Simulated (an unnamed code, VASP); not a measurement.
# Na4AlO: VASP beside the unnamed code

Contents of INCAR:

```
SYSTEM = Na4AlO
PREC = Accurate
ENCUT = 520
EDIFF = 1E-7
ISMEAR = 0
SIGMA = 0.2
LREAL = .FALSE.
LASPH = .TRUE.
NELM = 100
ALGO = Normal
ISIF = 2
LWAVE = .FALSE.
LCHARG = .FALSE.
GGA = PE
NBANDS = 49
```

The input KPOINTS:

```
Automatic mesh
0
G
  4 4 4
  0 0 0
```

File POSCAR:

```
Na4AlO
1.0
   -3.5047786191      3.7103368771      0.0000000000
    3.5047786191      3.7103368771      0.0000000000
   -1.7523893096      1.8551684386    -11.8559698725
Na Al O
8 2 2
Direct
    0.3255969742      0.2500000000      0.8488060516
    0.8255969742      0.7500000000      0.8488060516
    0.1744030258      0.2500000000      0.1511939484
    0.6744030258      0.7500000000      0.1511939484
    0.9417029132      0.2500000000      0.6165941735
    0.4417029132      0.7500000000      0.6165941735
    0.5582970868      0.2500000000      0.3834058265
    0.0582970868      0.7500000000      0.3834058265
    0.7500000000      0.2500000000      0.0000000000
    0.2500000000      0.7500000000      1.0000000000
    0.5000000000      0.0000000000      0.0000000000
    0.0000000000      0.5000000000      0.0000000000
```

Input for the unnamed code:

```yaml
crystal:
  lattice:
    - [-3.5047786191, 3.7103368771, 0.0]
    - [3.5047786191, 3.7103368771, 0.0]
    - [-1.7523893096, 1.8551684386, -11.8559698725]
  atoms:
    - { symbol: Na, position: [0.3255969742, 0.25, 0.8488060516] }
    - { symbol: Na, position: [0.8255969742, 0.75, 0.8488060516] }
    - { symbol: Na, position: [0.1744030258, 0.25, 0.1511939484] }
    - { symbol: Na, position: [0.6744030258, 0.75, 0.1511939484] }
    - { symbol: Na, position: [0.9417029132, 0.25, 0.6165941735] }
    - { symbol: Na, position: [0.4417029132, 0.75, 0.6165941735] }
    - { symbol: Na, position: [0.5582970868, 0.25, 0.3834058265] }
    - { symbol: Na, position: [0.0582970868, 0.75, 0.3834058265] }
    - { symbol: Al, position: [0.75, 0.25, 0.0] }
    - { symbol: Al, position: [0.25, 0.75, 1.0] }
    - { symbol: O, position: [0.5, 0.0, 0.0] }
    - { symbol: O, position: [0.0, 0.5, 0.0] }
basis:
  ecutwfc: 420
kpoints:
  mp_grid: { grid: [4, 4, 4] }
hamiltonian:
  xc: pbe
scf:
  occupations: { method: gaussian, width: 0.2 }
  lower_state_search: "off"
output:
  forces: true
  stress: true
  eigenvalues: true
```

Alike in both runs: task single point; functional PBE; k mesh 4 × 4 × 4; occupations gaussian, width 0.2 eV; no spin polarisation.

```csv
,VASP,unnamed code
version,VASP 6.6.1,unnamed code
potentials or method,"VASP PAW PBE potentials, release 64 (Na_pv, Al, O)","scalar-relativistic, plane waves, PAW"
plane-wave cutoff (eV),520,420
valence electrons in the cell,74,90
```

|  | VASP | unnamed code | unnamed code less VASP |
| --- | --- | --- | --- |
| gap on the k mesh at the Fermi level (eV) | none | none | - |
| pressure (GPa) | 0.0 | 0.0 | 0.00 |
| rms of the force components (eV/Å) | 0.008 | 0.009 | +0.0005 |

Atom by atom the forces differ by 0.001 eV/Å (rms over components). A gap of «none» marks a metal or a gap that the smearing closes. VASP's potentials hold 74 valence electrons a cell and the unnamed code's 90, so a difference there can come from the potentials and not from the codes.

Run times:

|  | VASP | unnamed code |
| --- | --- | --- |
| wall time | not given | 32 s |
| run on | 1 core | 1 thread |
| processor | Intel Xeon Platinum 8488C (Sapphire Rapids) | Intel Xeon at 2.7 GHz |
| launch command | `mpirun -np 1 vasp_std > vasp.out` | `dft run input.yaml --threads 1 --pin off --max-ram 2560MiB --backend cpu --events-out ev --progress --plain --runs-dir out` |

Each run was timed once on a host shared with other jobs, which can slow it. A run may also have computed things that aren't shown. The unnamed code was a development build.
